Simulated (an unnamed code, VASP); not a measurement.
Pd: VASP beside the unnamed code

```
Pd
1.0
     0.00000    1.92825    1.92825
     1.92825    0.00000    1.92825
     1.92825    1.92825    0.00000
Pd
1
Direct
  0.00000 0.00000 0.00000
```

Alike in both runs: functional PBEsol; dispersion D4; k mesh 18 × 18 × 18; occupations gaussian, width 0.1 eV; no spin polarisation.

The unnamed code relaxed the structure, and its values are those at the end. VASP's run is a single point on that final structure, the one shown.

```csv
,VASP,unnamed code
version,VASP 6.6.1,unnamed code
potentials or method,"VASP PAW PBE potentials, release 64 (Pd)","scalar-relativistic, plane waves, PAW"
plane-wave cutoff (eV),500,420
valence electrons in the cell,10,18
```

|  | VASP | unnamed code | unnamed code less VASP |
| --- | --- | --- | --- |
| gap on the k mesh at the Fermi level (eV) | none | none | - |
| pressure (GPa) | -0.3 | 0.0 | +0.29 |

VASP's potentials were made for PBE, not for PBEsol, and the unnamed code warns of the same on its side. A gap of «none» marks a metal or a gap that the smearing closes. VASP's potentials hold 10 valence electrons a cell and the unnamed code's 18, so a difference there can come from the potentials and not from the codes.

Cost of the runs:

- unnamed code: 2 s of wall time on 4 threads of an Intel Xeon 6975P-C (Granite Rapids), started by `dft run input.yaml --threads 4 --pin off --max-ram 12288MiB --backend cpu --events-out ev --progress --plain --runs-dir out`.

Each time is that of a single run on a host shared with other jobs, which can slow it. The unnamed code's time covers its whole relaxation, of 5 steps. The unnamed code was a development build.
